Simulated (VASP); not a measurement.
# CdBr3 (P-6m2) in VASP: a series of runs

CdBr3 is run at these levels: PBE; tasks: single point, relaxation of cell and atoms.

Everything below comes from runs of VASP 6.6.1. Logs are shortened: lines on timing, memory, paths and dates and some standing lists are left out, and cuts for length are marked.

## (1) The cell of the first run

Symmetry: P-6m2, No. 187, hexagonal system. The conventional cell has a = 5.789 Å, b = 5.789 Å, c = 5.403 Å, α = 90.00°, β = 90.00°, γ = 120.00°. Within 4.2 Å of Cd (site symmetry -6m2) lie 6 Br at 3.16 Å. Br (site symmetry mm2) has 4 Br at 2.84 to 2.95 Å and 2 Cd at 3.16 Å within 3.7 Å.

The cell was generated, and may not be a known phase.

## (2) Single point, PBE

Contents of INCAR:

```
PREC     = Accurate       # precision mode
ENCUT    = 520            # plane-wave cutoff, eV
EDIFF    = 1E-6           # SCF threshold, eV
ISMEAR   = 0              # smearing method
SIGMA    = 0.1            # smearing width, eV
LREAL    = F              # projectors in reciprocal space
LASPH    = T              # aspherical terms in the spheres
NELM     = 100            # most SCF steps
ALGO     = Normal         # electronic algorithm
ISIF     = 2              # what is computed and relaxed
LWAVE    = F              # write WAVECAR
LCHARG   = T              # write CHGCAR
GGA      = PE             # functional
LELF     = T              # ELF
LVHAR    = T            
NBANDS   = 24             # bands
```

Contents of KPOINTS:

```
Automatic mesh
0
Gamma
  3 3 4
```

Contents of POSCAR:

```
CdBr3
1.0
    5.7894325500      0.0000000000      0.0000000000
   -2.8947162700      5.0137956600      0.0000000000
    0.0000000000      0.0000000000      5.4031429400
Cd Br
1 3
Direct
    0.0000000000      0.0000000000      0.0000000000
    0.1634687700      0.8365312300      0.5000000000
    0.1634687700      0.3269375300      0.5000000000
    0.6730624700      0.8365312300      0.5000000000
```

Potentials or basis: VASP PAW PBE potentials, release 64 (Cd, Br).

Run with:

```console
> cat potpaw_PBE.64/Cd/POTCAR potpaw_PBE.64/Br/POTCAR > POTCAR
> mpirun -np 1 vasp_std > vasp.out
```

OUTCAR:

```text
PREC = Accurate
   ENCUT = 520
   EDIFF = 1E-6
   ISMEAR = 0
   LREAL = F
   LASPH = T
   NELM = 100
   ISIF = 2
   GGA = PE

 ion  position               nearest neighbor table
   1  0.000  0.000  0.000-   3 3.16   3 3.16   4 3.16   4 3.16   2 3.16   2 3.16
   2  0.163  0.837  0.500-   1 3.16   1 3.16
   3  0.163  0.327  0.500-   1 3.16   1 3.16
   4  0.673  0.837  0.500-   1 3.16   1 3.16

  LATTYP: Found a hexagonal cell.
 ALAT       =     5.7894325500
 C/A-ratio  =     0.9332767751

  Lattice vectors:

 A1 = (   5.7894325500,   0.0000000000,   0.0000000000)
 A2 = (  -2.8947162700,   5.0137956600,   0.0000000000)
 A3 = (   0.0000000000,   0.0000000000,   5.4031429400)

Analysis of symmetry for initial positions (statically):
=====================================================================
 Subroutine PRICEL returns:
 Original cell was already a primitive cell.

 Routine SETGRP: Setting up the symmetry group for a
 hexagonal supercell.

 Subroutine GETGRP returns: Found 12 space group operations
 (whereof 12 operations were pure point group operations)
 out of a pool of 24 trial point group operations.

The static configuration has the point symmetry D_3h.

Analysis of symmetry for dynamics (positions and initial velocities):
=====================================================================
 Subroutine PRICEL returns:
 Original cell was already a primitive cell.

 Routine SETGRP: Setting up the symmetry group for a
 hexagonal supercell.

 Subroutine GETGRP returns: Found 12 space group operations
 (whereof 12 operations were pure point group operations)
 out of a pool of 24 trial point group operations.

The dynamic configuration has the point symmetry D_3h.

 Subroutine INISYM returns: Found 12 space group operations
 (whereof 12 operations are pure point group operations),
 and found     1 'primitive' translations

----------------------------------------------------------------------------------------

                                     Primitive cell

  volume of cell :     156.8372

  direct lattice vectors                    reciprocal lattice vectors
     5.789432550  0.000000000  0.000000000     0.172728500  0.099724846  0.000000000
    -2.894716270  5.013795660  0.000000000     0.000000000  0.199449692  0.000000000
     0.000000000  0.000000000  5.403142940     0.000000000  0.000000000  0.185077465

  length of vectors
     5.789432550  5.789432546  5.403142940     0.199449692  0.199449692  0.185077465

  position of ions in fractional coordinates (direct lattice)
     0.000000000  0.000000000  0.000000000
     0.163468770  0.836531230  0.500000000
     0.163468770  0.326937530  0.500000000
     0.673062470  0.836531230  0.500000000

  ion indices of the primitive-cell ions
   primitive index   ion index
                 1           1
                 2           2
                 3           3
                 4           4

----------------------------------------------------------------------------------------

 KPOINTS: Automatic mesh

Automatic generation of k-mesh.
 Grid dimensions read from file:
 generate k-points for:    3    3    4

 Generating k-lattice:

  Cartesian coordinates                     Fractional coordinates (reciprocal lattice)
     0.057576167  0.033241615  0.000000000     0.333333333  0.000000000  0.000000000
     0.000000000  0.066483231  0.000000000     0.000000000  0.333333333  0.000000000
     0.000000000  0.000000000  0.046269366     0.000000000  0.000000000  0.250000000

  Length of vectors
     0.066483231  0.066483231  0.046269366

  Shift w.r.t. Gamma in fractional coordinates (k-lattice)
     0.000000000  0.000000000  0.000000000

 Subroutine IBZKPT returns following result:
 ===========================================

 Found      9 irreducible k-points:

 Following reciprocal coordinates:
            Coordinates               Weight
  0.000000  0.000000  0.000000      1.000000
  0.333333 -0.000000  0.000000      6.000000
  0.333333  0.333333  0.000000      2.000000
  0.000000  0.000000  0.250000      2.000000
  0.333333 -0.000000  0.250000     12.000000
  0.333333  0.333333  0.250000      4.000000
  0.000000  0.000000  0.500000      1.000000
  0.333333 -0.000000  0.500000      6.000000
  0.333333  0.333333  0.500000      2.000000
   k-points           NKPTS =      9   k-points in BZ     NKDIM =      9   number of bands    NBANDS=     24
   number of dos      NEDOS =    301   number of ions     NIONS =      4
   total plane-waves  NPLWV =  92160
   dimension x,y,z NGX =    48 NGY =   48 NGZ =   40
   dimension x,y,z NGXF=    96 NGYF=   96 NGZF=   80
   ions per type =               1   3
   NGX,Y,Z   is equivalent  to a cutoff of  13.78, 13.78, 12.31 a.u.
   NGXF,Y,Z  is equivalent  to a cutoff of  27.57, 27.57, 24.61 a.u.
 SYSTEM =  unknown system
   PREC   = accura    normal or accurate (medium, high low for compatibility)
   ISTART =      0    job   : 0-new  1-cont  2-samecut
   ICHARG =      2    charge: 1-file 2-atom 10-const
   ISPIN  =      1    spin polarized calculation?
   LNONCOLLINEAR =      F non collinear calculations
   LSORBIT =      F    spin-orbit coupling
   LASPH  =      T    aspherical Exc in radial PAW
   ENCUT  =  520.0 eV  38.22 Ry    6.18 a.u.  10.76 10.76 10.05*2*pi/ulx,y,z
   NELM   =    100;   NELMIN=  2; NELMDL= -5     # of ELM steps
   EDIFF  = 0.1E-05   stopping-criterion for ELM
   LREAL  =      F    real-space projection
   EDIFFG = 0.1E-04   stopping-criterion for IOM
   NSW    =      0    number of steps for IOM
   IBRION =     -1    ionic relax: 0-MD 1-quasi-New 2-CG
   NFREE  =      0    steps in history (QN), initial steepest desc. (CG)
   ISIF   =      2    stress and relaxation
   ISYM   =      2    0-nonsym 1-usesym 2-fastsym
   POTIM  = 0.5000    time-step for ionic-motion
   TEBEG  =    0.0;   TEEND  =   0.0 temperature during run
   PSTRESS=    0.0 pullay stress
   NELECT =      33.0000    total number of electrons
   NUPDOWN=      -1.0000    fix difference up-down
   EMIN   =  10.00;   EMAX   =-10.00  energy-range for DOS
   EFERMI =   0.00;   METHOD = LEGACY
   ISMEAR =     0;   SIGMA  =   0.10  broadening in eV -4-tet -1-fermi 0-gaus
   EFERMI_NEDOS =   21; number of points for ismear=-14 and -15
   IALGO  =     38    algorithm
   IMIX   =      4    mixing-type and parameters
     AMIX     =   0.40;   BMIX     =  1.00
     AMIX_MAG =   1.60;   BMIX_MAG =  1.00
  volume/ion in A,a.u.               =      39.21       264.60
  Fermi-wavevector in a.u.,A,eV,Ry     =   0.973710  1.840046 12.899845  0.948112
  Thomas-Fermi vector in A             =   2.104112
   LORBIT       =      0    0 simple, 1 ext, 2 COOP (PROOUT), +10 PAW based schemes
   GGA     = PE    functional components
   LHFCALC =     F    Hartree Fock is set to
   AEXX    =    0.0000 exact exchange contribution
   IVDW    =     0    specifies the selected vdW correction
   LEPSILON=     F    determine dielectric tensor
   LRPA    =     F    only Hartree local field effects (RPA)
 non-spin polarized calculation
 Gauss-broadening in eV      SIGMA  =   0.10
  energy-cutoff  :      520.00
  volume of cell :      156.84
 maximum number of plane-waves:      4254
 NGX is ok and might be reduce to    48

 number of electron      32.9999991 magnetization

 Free energy of the ion-electron system (eV)
  ---------------------------------------------------
  ext. energy  EPLUGINS =         0.00000000
  ---------------------------------------------------
  free energy    TOTEN  =        -5.17043446 eV

  energy without entropy =       -5.14910478  energy(sigma->0) =       -5.15976962

 E-fermi :   0.0631     XC(G=0):  -7.1202

 val. band max:        0.0532116403   @ k =   0.3333  -0.0000   0.2500
 cond. band min:       0.1699973710   @ k =   0.0000   0.0000   0.0000
 fundamental gap:      0.1167857307
 Fermi energy:         0.0631347478

 k-point     1 :       0.0000    0.0000    0.0000
  band No.  band energies     occupation
      1     -16.3126      2.00000
      2     -14.2505      2.00000
      3     -14.2505      2.00000
      4      -8.1536      2.00000
      5      -8.0778      2.00000
      6      -8.0778      2.00000
[... 16 lines left out ...]
     23       7.1567      0.00000
     24       8.0121      0.00000

 k-point     2 :       0.3333   -0.0000    0.0000
  band No.  band energies     occupation
      1     -15.9954      2.00000
      2     -14.8098      2.00000
      3     -14.2752      2.00000
      4      -8.0839      2.00000
      5      -8.0788      2.00000
      6      -8.0681      2.00000
[... 16 lines left out ...]
     23       7.4553      0.00000
     24       7.5563      0.00000

 k-point     3 :       0.3333    0.3333    0.0000
  band No.  band energies     occupation
      1     -15.6480      2.00000
      2     -15.2535      2.00000
      3     -14.3035      2.00000
      4      -8.0857      2.00000
      5      -8.0806      2.00000
      6      -8.0396      2.00000
[... 16 lines left out ...]
     23       7.5599      0.00000
     24       8.7243      0.00000

 k-point     4 :       0.0000    0.0000    0.2500
  band No.  band energies     occupation
      1     -16.3010      2.00000
      2     -14.2528      2.00000
      3     -14.2528      2.00000
      4      -8.1222      2.00000
      5      -8.0603      2.00000
      6      -8.0603      2.00000
[... 16 lines left out ...]
     23       7.0581      0.00000
     24       7.3579      0.00000

 k-point     5 :       0.3333   -0.0000    0.2500
  band No.  band energies     occupation
      1     -15.9840      2.00000
      2     -14.8084      2.00000
      3     -14.2775      2.00000
      4      -8.0812      2.00000
      5      -8.0618      2.00000
      6      -8.0563      2.00000
[... 16 lines left out ...]
     23       6.6420      0.00000
     24       8.0879      0.00000

 k-point     6 :       0.3333    0.3333    0.2500
  band No.  band energies     occupation
      1     -15.6337      2.00000
      2     -15.2535      2.00000
      3     -14.3059      2.00000
      4      -8.0668      2.00000
      5      -8.0614      2.00000
      6      -8.0557      2.00000
[... 16 lines left out ...]
     23       7.4107      0.00000
     24       7.8509      0.00000

 k-point     7 :       0.0000    0.0000    0.5000
  band No.  band energies     occupation
      1     -16.2893      2.00000
      2     -14.2552      2.00000
      3     -14.2552      2.00000
      4      -8.0891      2.00000
      5      -8.0465      2.00000
      6      -8.0465      2.00000
[... 16 lines left out ...]
     23       5.3293      0.00000
     24       7.7759      0.00000

 k-point     8 :       0.3333   -0.0000    0.5000
  band No.  band energies     occupation
      1     -15.9726      2.00000
      2     -14.8069      2.00000
      3     -14.2799      2.00000
      4      -8.0869      2.00000
      5      -8.0472      2.00000
      6      -8.0431      2.00000
[... 16 lines left out ...]
     23       6.3902      0.00000
     24       7.7482      0.00000

 k-point     9 :       0.3333    0.3333    0.5000
  band No.  band energies     occupation
      1     -15.6193      2.00000
      2     -15.2535      2.00000
      3     -14.3083      2.00000
      4      -8.0857      2.00000
      5      -8.0457      2.00000
      6      -8.0433      2.00000
[... 16 lines left out ...]
     23       7.7202      0.00000
     24       7.9111      0.00000

------------------------ aborting loop because EDIFF is reached ----------------------------------------

  FORCE on cell =-STRESS in cart. coord.  units (eV):
  Direction    XX          YY          ZZ          XY          YZ          ZX
  --------------------------------------------------------------------------------------
  -------------------------------------------------------------------------------------
  Total        3.8021081      3.8021081     -1.8302764      0.0000000      0.0000000      0.0000000
  in kB       38.8406021     38.8406021    -18.6972685      0.0000000      0.0000000      0.0000000
  external PRESSURE =      19.6613119 kB  Pullay stress =       0.0000000 kB

 VOLUME and BASIS-vectors are now :
 -----------------------------------------------------------------------------
  energy-cutoff  :      520.00
  volume of cell :      156.84
      direct lattice vectors                 reciprocal lattice vectors
     5.789432550  0.000000000  0.000000000     0.172728500  0.099724846  0.000000000
    -2.894716270  5.013795660  0.000000000     0.000000000  0.199449692  0.000000000
     0.000000000  0.000000000  5.403142940     0.000000000  0.000000000  0.185077465

 POSITION                                       TOTAL-FORCE (eV/Angst)
 -----------------------------------------------------------------------------------
      0.00000      0.00000      0.00000        -0.000000      0.000000     -0.000000
     -1.47513      4.19420      2.70157         0.683698     -0.394733      0.000000
      0.00000      1.63920      2.70157         0.000000      0.789466     -0.000000
      1.47513      4.19420      2.70157        -0.683698     -0.394733      0.000000
 -----------------------------------------------------------------------------------
    total drift:                               -0.000055      0.000032      0.000000

  FREE ENERGIE OF THE ION-ELECTRON SYSTEM (eV)
  ---------------------------------------------------
  free  energy   TOTEN  =        -5.1704344604 eV

  energy  without entropy=       -5.1491047831  energy(sigma->0) =       -5.15976962
```

Wall time 29 s (1 thread of AMD EPYC 9R45 (Zen 5), shared host); peak memory 0.25 GiB.

Results:

- Free energy: -5.1704 eV
- Pressure: 2.0 GPa
- Largest force: 0.789 eV/Å
- Band gap on the k mesh: zero (an odd number of electrons rules out a gap without spin polarisation)

Forces in eV/Å, atoms in the order of the input:
```
Cd   0.000  0.000  0.000
Br   0.684 -0.395  0.000
Br   0.000  0.789  0.000
Br  -0.684 -0.395  0.000
```

Stress tensor (GPa, compression positive):
```
 3.88  0.00  0.00
 0.00  3.88  0.00
 0.00  0.00 -1.87
```

Levels at points of the mesh, in eV from the Fermi level:
| k point | band 14 | band 15 | band 16 | band 17 | band 18 | band 19 | band 20 | band 21 |
| --- | --- | --- | --- | --- | --- | --- | --- | --- |
| (0.00, 0.00, 0.00) | -2.05 | -1.37 | 0.11 | 0.89 | 0.89 | 4.39 | 4.39 | 4.50 |
| (0.00, 0.00, 0.50) | -2.45 | 0.11 | 0.67 | 0.91 | 0.91 | 4.50 | 4.90 | 4.90 |

Caveat: the k points lie up to 0.42 Å⁻¹ apart, too coarse for converged energies and pressures of a metal; an odd number of electrons without spin polarisation forces a metal; a magnetic or distorted state may lie lower.

(Part 1 of 3 ends here.)

The gap in the log of VASP goes by the Fermi energy; the results here count the filled bands.